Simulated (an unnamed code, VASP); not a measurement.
MgO2: VASP beside the unnamed code

INCAR

```
ALGO = Normal
EDIFF = 1E-6
ENCUT = 840
GGA = PS
GGA_COMPAT = False
ISIF = 2
ISMEAR = 0
LASPH = True
LCHARG = True
LELF = True
LREAL = False
LVHAR = True
LWAVE = False
NBANDS = 18
NELM = 120
PREC = Accurate
SIGMA = 0.05
```

File KPOINTS:

```
k-points
0
Gamma
  12 12 12
```

File POSCAR:

```
MgO2
1.0
    1.6689514567      0.9635695728      3.4939788749
   -1.6689514567      0.9635695728      3.4939788749
    0.0000000000     -1.9271391455      3.4939788749
Mg O
1 2
Direct
    0.0000000000      0.0000000000      0.0000000000
    0.4287860000      0.4287860000      0.4287860000
    0.5712140000      0.5712140000      0.5712140000
```

Input for the unnamed code:

```yaml
crystal:
  lattice:
    - [1.6689514567, 0.9635695728, 3.4939788749]
    - [-1.6689514567, 0.9635695728, 3.4939788749]
    - [0.0, -1.9271391455, 3.4939788749]
  atoms:
    - { symbol: Mg, position: [0.0, 0.0, 0.0] }
    - { symbol: O, position: [0.428786, 0.428786, 0.428786] }
    - { symbol: O, position: [0.571214, 0.571214, 0.571214] }
basis:
  ecutwfc: 420
kpoints:
  mp_grid: { grid: [12, 12, 12] }
hamiltonian:
  xc: pbesol
scf:
  occupations: { method: gaussian, width: 0.05 }
output:
  forces: true
  stress: true
  eigenvalues: true
```

Change from the starting cell: strain +0.040 along x and y, +0.000 along z, atoms carried along.

Alike in both runs: task single point; functional PBEsol; k mesh 12 × 12 × 12; occupations gaussian, width 0.05 eV; no spin polarisation.

|  | VASP | unnamed code |
| --- | --- | --- |
| version | VASP 6.6.1 | unnamed code |
| potentials or method | VASP PAW PBE potentials, release 64 (Mg_sv, O) | scalar-relativistic, plane waves, PAW |
| plane-wave cutoff (eV) | 840 | 420 |
| valence electrons in the cell | 22 | 22 |

```csv
,VASP,unnamed code,unnamed code less VASP
gap on the k mesh at the Fermi level (eV),2.28,2.30,+0.024
least direct gap on the mesh (eV),2.28,2.30,+0.024
pressure (GPa),-10.7,-10.9,-0.28
"traceless stress, the component that is largest in VASP (GPa)",4.04,3.37,-0.667
rms of the force components (eV/Å),0.108,0.048,-0.0602
```

VASP's potentials were made for PBE, not for PBEsol. Atom by atom the forces differ by 0.060 eV/Å (rms over components). With one functional, cell and mesh, what is left measures potentials, basis and numerics.

Run times:

- unnamed code: 2.2 s of wall time on 1 thread (processor not recorded), started by `dft run input.yaml --threads 1 --pin off --max-ram 1228MiB --backend cpu --events-out ev --progress --plain --runs-dir out`.

Each time is that of a single run on a shared host, so it is rough. A time includes anything else that the run computed. The unnamed code was a development build. These times show the scale of the cost.
